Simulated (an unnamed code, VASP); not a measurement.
**VSi2 in VASP and in the unnamed code**

```
V Si
1.0
     1.73694   -6.59221    0.00000
     1.73694    6.59221    0.00000
     0.00000    0.00000    3.51198
V Si
2 4
Direct
  0.89752 0.10248 0.75000
  0.10248 0.89752 0.25000
  0.55999 0.44001 0.75000
  0.44001 0.55999 0.25000
  0.24972 0.75028 0.75000
  0.75028 0.24972 0.25000
```

Alike in both runs: task single point; functional PBEsol; k mesh 6 × 6 × 6; occupations gaussian, width 0.1 eV; collinear spin.

```csv
,VASP,unnamed code
version,VASP 6.6.1,unnamed code
potentials or method,"VASP PAW PBE potentials, release 64 (V_sv, Si)","scalar-relativistic, plane waves, PAW"
plane-wave cutoff (eV),520,420
valence electrons in the cell,42,42
```

|  | VASP | unnamed code | unnamed code less VASP |
| --- | --- | --- | --- |
| gap on the k mesh at the Fermi level (eV) | none | none | - |
| pressure (GPa) | -6.8 | -7.0 | -0.20 |
| traceless stress, the component that is largest in VASP (GPa) | 3.44 | 3.42 | -0.023 |
| rms of the force components (eV/Å) | 0.334 | 0.335 | +0.0010 |
| net moment per atom (μB) | 0.00 | 0.00 | -0.001 |

VASP's potentials were made for PBE, not for PBEsol. Atom by atom the forces differ by 0.001 eV/Å (rms over components). A gap of «none» marks a metal or a gap that the smearing closes. The functional is the same, so the differences come from potentials, cutoffs and numerics. The unnamed code's warnings: seeded moment not kept.

Cost of the runs:

|  | VASP | unnamed code |
| --- | --- | --- |
| wall time | not given | 10 s |
| run on | 1 core | 1 thread |
| processor | AMD EPYC 9R45 (Zen 5) | AMD EPYC 9R45 (Zen 5) |
| launch command | `mpirun -np 1 vasp_std > vasp.out` | `dft run input.yaml --threads 1 --pin off --max-ram 2560MiB --backend cpu --events-out ev --progress --plain --runs-dir out` |

Each run was timed once on a host shared with other jobs, which can slow it. A run may also have computed things that aren't shown. The unnamed code was a development build. These times show the scale of the cost.
